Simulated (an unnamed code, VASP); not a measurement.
## C: VASP beside the unnamed code

Contents of INCAR:

```
  PREC = Accurate
  ENCUT = 520
  EDIFF = 1E-7
  ISMEAR = 0
  SIGMA = 0.05
  LREAL = F
  LASPH = T
  NELM = 80
  ALGO = Normal
  ISIF = 2
  LWAVE = F
  LCHARG = F
  NBANDS = 11
```

The input KPOINTS:

```
regular mesh
0
Gamma
  12 12 12
```

File POSCAR:

```
C
1.0
    0.0000000000      1.8088756607      1.6826161395
    1.8088756607      0.0000000000      1.6826161395
    1.8088756607      1.8088756607      0.0000000000
C
2
Direct
    0.5000000000      0.5000000000      0.5000000000
    0.7500000000      0.7500000000      0.7500000000
```

Input for the unnamed code:

```yaml
crystal:
  lattice:
    - [0.0, 1.8088756607, 1.6826161395]
    - [1.8088756607, 0.0, 1.6826161395]
    - [1.8088756607, 1.8088756607, 0.0]
  atoms:
    - { symbol: C, position: [0.5, 0.5, 0.5] }
    - { symbol: C, position: [0.75, 0.75, 0.75] }
basis:
  ecutwfc: 520.0
kpoints:
  mp_grid: { grid: [12, 12, 12] }
hamiltonian:
  xc: lda
  pseudopotentials: { kind: paw, paw: { folder: soft_1 } }
scf:
  occupations: { method: gaussian, width: 0.05 }
output:
  forces: true
  stress: true
  eigenvalues: true
```

Alike in both runs: task single point; functional LDA; k mesh 12 × 12 × 12; occupations gaussian, width 0.05 eV; no spin polarisation.

|  | VASP | unnamed code |
| --- | --- | --- |
| version | VASP 6.6.1 | unnamed code |
| potentials or method | VASP PAW LDA potentials, release 64 (C), cutoff 520 eV | scalar-relativistic, plane waves, PAW |
| valence electrons in the cell | 8 | 8 |

The unnamed code gave:

* gap on the k mesh at the Fermi level (eV): 2.40
* least direct gap on the mesh (eV): 4.40
* pressure (GPa): 0.1
* traceless stress, the component that is largest in VASP (GPa): 42.63

Task: What did VASP give for the same quantities?

Result: gap on the k mesh at the Fermi level (eV): 2.39; least direct gap on the mesh (eV): 4.40; pressure (GPa): 1.7; traceless stress, the component that is largest in VASP (GPa): 42.55.

LDA's correlation is that of Perdew and Zunger in VASP and of Perdew and Wang (1992) in the unnamed code.

Time and hardware:

|  | VASP | unnamed code |
| --- | --- | --- |
| wall time | not given | 1.1 s |
| run on | 1 core | 1 thread |
| processor | Intel Xeon 6975P-C | Arm Neoverse V2 |
| launch command | `mpirun -np 1 vasp_std > vasp.out` | `dft run input.yaml --threads 1 --pin off --max-ram 2048MiB --backend cpu --events-out ev --progress --plain --runs-dir out` |

Each run was timed once on a shared host, so it is rough. A time includes anything else that the run computed. The unnamed code was a development build. These times show the scale of the cost.
